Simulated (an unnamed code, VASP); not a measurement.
## One calculation of Li3ZrN2, two programs

```
Li Zr N
1.0
     3.18187    0.00000    0.00000
    -1.59093    2.75558    0.00000
     0.00000    0.00000    9.95952
Li Zr N
3 1 2
Direct
  0.66667 0.33333 0.27637
  0.66667 0.33333 0.72363
  0.00000 0.00000 0.00000
  0.00000 0.00000 0.50000
  0.33333 0.66667 0.63083
  0.33333 0.66667 0.36917
```

Change from the starting cell: species swapped into the Ce2Ga3Cu type (P3m1, No. 156).

Alike in both runs: task relaxation of cell and atoms; functional PBE; k mesh 12 × 12 × 4; occupations gaussian, width 0.1 eV; no spin polarisation.

|  | VASP | unnamed code |
| --- | --- | --- |
| version | VASP 6.6.1 | unnamed code |
| potentials or method | VASP PAW PBE potentials, release 64 (Li_sv, Zr_sv, N) | scalar-relativistic, plane waves, PAW |
| plane-wave cutoff (eV) | 600 | 420 |
| valence electrons in the cell | 31 | 31 |

|  | VASP | unnamed code | unnamed code less VASP |
| --- | --- | --- | --- |
| gap on the k mesh at the Fermi level, each at its own relaxed structure (eV) | none | none | - |
| relaxed volume (Å³/atom) | 14.55 | 14.56 | +0.013 |
| relaxed length of the cell vector where the two differ most in proportion (Å) | 3.180 | 3.181 | +0.0010 |

A gap of «none» marks a metal or a gap that the smearing closes.

Noted on VASP's run: the cutoff is under 1.25 times that of the potentials, so the pressure is a little rough.

Time and hardware:

- unnamed code: 64 s of wall time on 1 thread of an Intel Xeon at 2.7 GHz, started by `dft run input.yaml --threads 1 --pin off --max-ram 2560MiB --backend cpu --events-out ev --progress --plain --runs-dir out`.

Each time is that of a single run on a host shared with other jobs, which can slow it. The unnamed code's time covers its whole relaxation, of 6 steps. The unnamed code was a development build. These times show the scale of the cost.
